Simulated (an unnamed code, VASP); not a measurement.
**Two plane-wave programs on HfO2**

POSCAR

```
HfO2
1.0
    3.5409257385      0.0000000000      0.0000000000
    0.0000000000      3.5409257385      0.0000000000
    0.0000000000      0.0000000000      5.2282355289
Hf O
2 4
Direct
    0.5000000000      0.5000000000      0.5000000000
    0.0000000000      0.0000000000      0.0000000000
    0.0000000000      0.5000000000      0.6970974193
    0.5000000000      0.0000000000      0.8029025807
    0.5000000000      0.0000000000      0.3029025807
    0.0000000000      0.5000000000      0.1970974193
```

INCAR.step1

```
SYSTEM = HfO2
PREC = Accurate ; ENCUT = 520
ISMEAR = 0 ; SIGMA = 0.01
LREAL = .False. ; LASPH = .True.
NELM = 150 ; MAGMOM = 0 0 0 0 0 0 0 0 0 0 0 0 0 0 0 0 0 0
LSORBIT = .True. ; GGA_COMPAT = .False.
LMAXMIX = 4 ; NBANDS = 60
GGA = PE ; ALGO = Normal
EDIFF = 1E-4 ; LWAVE = .True.
LCHARG = .False. ; KPAR = 4
```

Contents of INCAR.step2:

```
SYSTEM = HfO2
PREC = Accurate ; ENCUT = 520
EDIFF = 1E-6 ; ISMEAR = 0
SIGMA = 0.01 ; LREAL = .False.
LASPH = .True. ; NELM = 150
ALGO = Normal ; ISIF = 2
LWAVE = .False. ; LCHARG = .True.
MAGMOM = 0 0 0 0 0 0 0 0 0 0 0 0 0 0 0 0 0 0 ; LORBIT = 11
LSORBIT = .True. ; GGA_COMPAT = .False.
LORBMOM = .True. ; LMAXMIX = 4
METAGGA = R2SCAN ; LMIXTAU = .True.
LVHAR = .True. ; NBANDS = 60
ISTART = 1 ; KPAR = 4
```

Contents of KPOINTS:

```
Automatic mesh
0
Gamma
  8 8 6
  0 0 0
```

Input for the unnamed code:

```yaml
crystal:
  lattice:
    - [3.5409257385, 0.0, 0.0]
    - [0.0, 3.5409257385, 0.0]
    - [0.0, 0.0, 5.2282355289]
  atoms:
    - { symbol: Hf, position: [0.5, 0.5, 0.5] }
    - { symbol: Hf, position: [0.0, 0.0, 0.0] }
    - { symbol: O, position: [0.0, 0.5, 0.6970974193] }
    - { symbol: O, position: [0.5, 0.0, 0.8029025807] }
    - { symbol: O, position: [0.5, 0.0, 0.3029025807] }
    - { symbol: O, position: [0.0, 0.5, 0.1970974193] }
kpoints:
  mp_grid: { grid: [8, 8, 6] }
  band_path:
    path:
      - [0.0, 0.0, 0.0]
      - [0.0, 0.5, 0.0]
      - [0.5, 0.5, 0.0]
      - [0.0, 0.0, 0.5]
      - [0.0, 0.5, 0.5]
      - [0.5, 0.5, 0.5]
    npoints: 1
hamiltonian:
  xc: r2scan
scf:
  occupations: { method: fixed }
  n_extra_bands: 10
magnetization:
  noncollinear: true
  spin_orbit: true
output:
  forces: true
  stress: true
  eigenvalues: true
```

Change from the starting cell: epitaxial_xy strain -1.0%.

Alike in both runs: task single point; functional r2SCAN; k mesh 8 × 8 × 6; non-collinear spin, spin-orbit coupling.

|  | VASP | unnamed code |
| --- | --- | --- |
| version | VASP 6.6.1 | unnamed code |
| potentials or method | VASP PAW PBE potentials, release 64 (Hf_pv, O) | plane waves, PAW |
| plane-wave cutoff (eV) | 520 | 500 |
| occupations | gaussian, width 0.01 eV | fixed |
| valence electrons in the cell | 44 | 76 |

```tsv
	VASP	unnamed code	unnamed code less VASP
pressure (GPa)	0.6	3.9	+3.26
traceless stress, the component that is largest in VASP (GPa)	-4.06	-4.17	-0.106
rms of the force components (eV/Å)	0.038	0.007	-0.0304
```

VASP's potentials were made for PBE, not for r2SCAN. Atom by atom the forces differ by 0.030 eV/Å (rms over components). VASP's potentials hold 44 valence electrons a cell and the unnamed code's 76, so a difference there can come from the potentials and not from the codes.

How long it took:

- unnamed code: 42 s of wall time on 1 NVIDIA H100 GPU, with 2 threads of an AMD EPYC 7R13 (Zen 3).

Each run was timed once on a shared host, so it is rough. A time includes anything else that the run computed. The unnamed code was a development build.
